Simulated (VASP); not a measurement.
A run of VASP 6.6.1 is set up as follows.

The input INCAR:

```
PREC = Accurate
ENCUT = 400
EDIFF = 1E-6
ISMEAR = 0
SIGMA = 0.02
LREAL = F
LASPH = T
NELM = 120
ALGO = Normal
ISIF = 2
LWAVE = F
LCHARG = F
LDIPOL = T
IDIPOL = 3
DIPOL = 0.5 0.5 0.500
GGA = PE
IVDW = 12
NBANDS = 19
GGA_COMPAT = F
NELMDL = -8
```

File KPOINTS:

```
regular mesh
0
Gamma
  6 6 1
```

POSCAR

```
SrIBr
1.0
    4.7130344018      0.0000000000      0.0000000000
   -2.3565172009      4.0015760008      0.0000000000
    0.0000000000      0.0000000000     32.0000000000
Sr Br I
1 1 1
Direct
    0.0000235656      0.0000471312      0.5038433453
    0.3351693095      0.6703386189      0.5506429868
    0.6648071250      0.3296142499      0.4455136679
```

Potentials or basis: VASP PAW PBE potentials, release 64 (Sr_sv, Br, I).

Command:

```console
$ cat potpaw_PBE.64/Sr_sv/POTCAR potpaw_PBE.64/Br/POTCAR potpaw_PBE.64/I/POTCAR > POTCAR
$ mpirun -np 1 vasp_std > vasp.out
```

Question: Estimate the band gap on the k mesh.

Answer: 4.46 eV.

Question: Estimate the largest force.

Answer: 0.018 eV/Å.

Forces in eV/Å, atoms in the order of the input:
```
Sr   0.000 -0.001  0.000
Br   0.000  0.005  0.017
I    0.000 -0.004 -0.017
```

Caveat: the cell differs from its parent crystal (strain along x +0.020, then relaxed in part); spin-orbit coupling is left out, which moves the levels of the heavy elements.

Time and hardware: the PBE+D3(BJ) single point behind this (3 atoms in its input) took 3.4 min of wall time on one MPI rank of Intel Xeon (Emerald Rapids). The host was shared with other jobs.
